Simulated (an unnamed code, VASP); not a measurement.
**Two plane-wave programs on Al2Ru**

The input INCAR:

```
SYSTEM = Al2Ru
  PREC = Accurate
  ENCUT = 520
  EDIFF = 1E-6
  ISMEAR = 0
  SIGMA = 0.03
  LREAL = .FALSE.
  LASPH = .TRUE.
  NELM = 100
  ALGO = Normal
  ISIF = 2
  LWAVE = .FALSE.
  LCHARG = .TRUE.
  LELF = .TRUE.
  LVHAR = .TRUE.
  NBANDS = 29
```

File KPOINTS:

```
Automatic mesh
0
G
  10 10 10
  0 0 0
```

The input POSCAR:

```
Al2Ru
1.0
    0.0000000000      4.0099599218      4.4084513957
    2.3626358807      0.0000000000      4.4084513957
    2.3626358807      4.0099599218      0.0000000000
Al Ru
4 2
Direct
    0.0788992938      0.4211007062      0.0788992938
    0.4211007062      0.0788992938      0.4211007062
    0.1711007062      0.8288992938      0.1711007062
    0.8288992938      0.1711007062      0.8288992938
    0.7500000000      0.7500000000      0.7500000000
    0.5000000000      0.5000000000      0.5000000000
```

Input for the unnamed code:

```yaml
crystal:
  lattice:
    - [0.0, 4.0099599218, 4.4084513957]
    - [2.3626358807, 0.0, 4.4084513957]
    - [2.3626358807, 4.0099599218, 0.0]
  atoms:
    - { symbol: Al, position: [0.0788992938, 0.4211007062, 0.0788992938] }
    - { symbol: Al, position: [0.4211007062, 0.0788992938, 0.4211007062] }
    - { symbol: Al, position: [0.1711007062, 0.8288992938, 0.1711007062] }
    - { symbol: Al, position: [0.8288992938, 0.1711007062, 0.8288992938] }
    - { symbol: Ru, position: [0.75, 0.75, 0.75] }
    - { symbol: Ru, position: [0.5, 0.5, 0.5] }
basis:
  ecutwfc: 420
kpoints:
  mp_grid: { grid: [10, 10, 10] }
hamiltonian:
  xc: lda
  pseudopotentials: { kind: paw, paw: { folder: soft_1 } }
scf:
  occupations: { method: gaussian, width: 0.03 }
output:
  forces: true
  stress: true
  eigenvalues: true
```

Change from the starting cell: volume 13.922 Å^3 an atom, stretch along a over the lengths across it, relative to the relaxed cell 1.0000.

Alike in both runs: task single point; functional LDA; k mesh 10 × 10 × 10; occupations gaussian, width 0.03 eV; no spin polarisation.

|  | VASP | unnamed code |
| --- | --- | --- |
| version | VASP 6.6.1 | unnamed code |
| potentials or method | VASP PAW LDA potentials, release 64 (Al, Ru_pv) | scalar-relativistic, plane waves, PAW |
| plane-wave cutoff (eV) | 520 | 420 |
| valence electrons in the cell | 40 | 44 |

```tsv
	VASP	unnamed code	unnamed code less VASP
gap on the k mesh at the Fermi level (eV)	0.06	0.06	+0.003
least direct gap on the mesh (eV)	1.19	1.19	-0.002
pressure (GPa)	-6.5	-6.9	-0.41
traceless stress, the component that is largest in VASP (GPa)	0.55	0.60	+0.047
rms of the force components (eV/Å)	0.024	0.026	+0.0027
```

The unnamed code warns that its potentials were made for another functional, while VASP's fit it. LDA's correlation is that of Perdew and Zunger in VASP and of Perdew and Wang (1992) in the unnamed code. Atom by atom the forces differ by 0.003 eV/Å (rms over components). VASP's potentials hold 40 valence electrons a cell and the unnamed code's 44, so a difference there can come from the potentials and not from the codes.

Run times:

- unnamed code: 11 s of wall time on 4 threads of an Arm Neoverse N1, started by `dft run input.yaml --threads 4 --pin off --max-ram 8192MiB --backend cpu --events-out ev --progress --plain --runs-dir out`.

Each time is that of a single run on a shared host, so it is rough. A run may also have computed things that aren't shown. The unnamed code was a development build. These times show the scale of the cost.
